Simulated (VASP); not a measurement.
Crystal: MnAs.

```
Mn As
1.0
     3.71720    0.00000    0.00000
    -1.85860    3.21919    0.00000
     0.00000    0.00000    5.70440
Mn As
2 2
Direct
  0.00000 0.00000 0.00000
  0.00000 0.00000 0.50000
  0.33333 0.66667 0.25000
  0.66667 0.33333 0.75000
```

- Program: VASP 6.6.1
- Task: relaxation of cell and atoms
- Functional: PBE
- Potentials or basis: VASP PAW PBE potentials, release 64 (Mn_pv, As)
- Cutoff: 500 eV
- k mesh: 14 × 14 × 8
- Occupations: gaussian, width 0.05 eV
- Spin: no spin polarisation
- Hubbard terms: Mn d U = 4.0 eV

At the start: pressure -11.2 GPa; volume 17.07 Å³/atom.

Question: Where does the relaxation end?

Answer: Over 8 steps the energy falls by 115.7 meV/atom and the volume is 14.57 Å³/atom (-14.6 %); space group P6_3/mmc (No. 194, to 0.1 Å) before and after.

The path:
| step | energy change (eV) | largest force (eV/Å) | pressure (GPa) | volume (Å³) |
| --- | --- | --- | --- | --- |
| 1 | 0.0000 | 0.0000 | -11.17 | 68.26 |
| 2 | -0.3415 | 0.0000 | 4.94 | 57.16 |
| 3 | -0.3660 | 0.0000 | 0.91 | 59.17 |
| 4 | -0.4374 | 0.0000 | 0.52 | 58.65 |
| 5 | -0.4627 | 0.0000 | 0.43 | 58.08 |
| 6 | -0.4626 | 0.0000 | 0.44 | 58.05 |
| 7 | -0.4627 | 0.0000 | -0.38 | 58.44 |
| 8 | -0.4629 | 0.0000 | 0.00 | 58.26 |

Final structure:
```
CELL_PARAMETERS angstrom
3.40858 0.00000 0.00000
-1.70429 2.95191 0.00000
0.00000 0.00000 5.79063
ATOMIC_POSITIONS crystal
Mn 0.00000 0.00000 0.00000
Mn 0.00000 0.00000 0.50000
As 0.33333 0.66667 0.25000
As 0.66667 0.33333 0.75000
```

Caveat: the run has no spin polarisation; U without spin polarisation on a metal has little footing; the U is typed as a test and isn't derived for this compound.

Time and hardware: the PBE+U cell relaxation behind this (4 atoms in its input) took 14 min on one MPI rank of Intel Xeon 8259CL. The command was `mpirun -np 1 vasp_std > vasp.out`. The host was shared with other jobs, which can slow a run.
